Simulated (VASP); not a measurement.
Set up this calculation in VASP 6.6.1, as the native input.

- Task: single point
- Functional: PBE
- Potentials or basis: VASP PAW PBE potentials, release 64 (Ti_sv, Al)
- Cutoff: 520 eV
- k mesh: 4 × 4 × 2
- Occupations: gaussian, width 0.1 eV
- Spin: no spin polarisation
- Dipole correction: no
- Further INCAR settings: ALGO = Fast; EDIFF = 1e-06; NBANDS = 53

The structure of Ti3Al2 lies in POSCAR:

```
Ti3Al2
1.0
    4.1841066470      0.1594936327     -0.0536819741
   -0.1766647927      4.1802589625     -0.1695859823
   -1.8895455429     -1.7438035478     10.6098004733
Ti Al
6 4
Direct
    0.3552214461      0.1050553723      0.5603980493
    0.6073322256     -0.1429165637      0.0641373900
    0.9459802045      0.1955280770      0.7417283955
    0.1955792778     -0.0539524439      0.2417297874
    0.8570642212      0.6073185046      0.5641482522
    0.1051110195      0.3552599517      0.0604072919
    0.4434156310      0.6932070988      0.7368466798
    0.6932469390      0.4434745964      0.2368417623
    0.7734667518      1.0235698863      0.3968778996
    1.0235822836      0.7734555208      0.8968844918
```

These files were run (other wordings do the same):

INCAR

```
PREC     = Accurate       # precision mode
ENCUT    = 520            # plane-wave cutoff, eV
EDIFF    = 1E-6           # SCF threshold, eV
ISMEAR   = 0              # smearing method
SIGMA    = 0.1            # smearing width, eV
LREAL    = False          # projectors in reciprocal space
LASPH    = True           # aspherical terms in the spheres
NELM     = 100            # most SCF steps
ALGO     = Fast           # electronic algorithm
ISIF     = 2              # what is computed and relaxed
LWAVE    = False          # write WAVECAR
LCHARG   = False          # write CHGCAR
GGA      = PE             # functional
NBANDS   = 53             # bands
```

KPOINTS

```
Automatic mesh
0
Gamma
  4 4 2
```

Potentials or basis: VASP PAW PBE potentials, release 64 (Ti_sv, Al).

The run is started by

```bash
$ cat potpaw_PBE.64/Ti_sv/POTCAR potpaw_PBE.64/Al/POTCAR > POTCAR
$ mpirun -np 1 vasp_std > vasp.out
```

It gave:

```yaml
Pressure: 0.0 GPa
Largest_force: 0.015 eV/Å
Band_gap_on_the_k_mesh: zero (bands 42 and 43 overlap by 0.15 eV)
```

Caveat: the k points lie up to 0.38 Å⁻¹ apart.

Wall time 22 min on 1 thread of Intel Xeon 8259CL, on a shared host, peak memory 0.36 GiB.
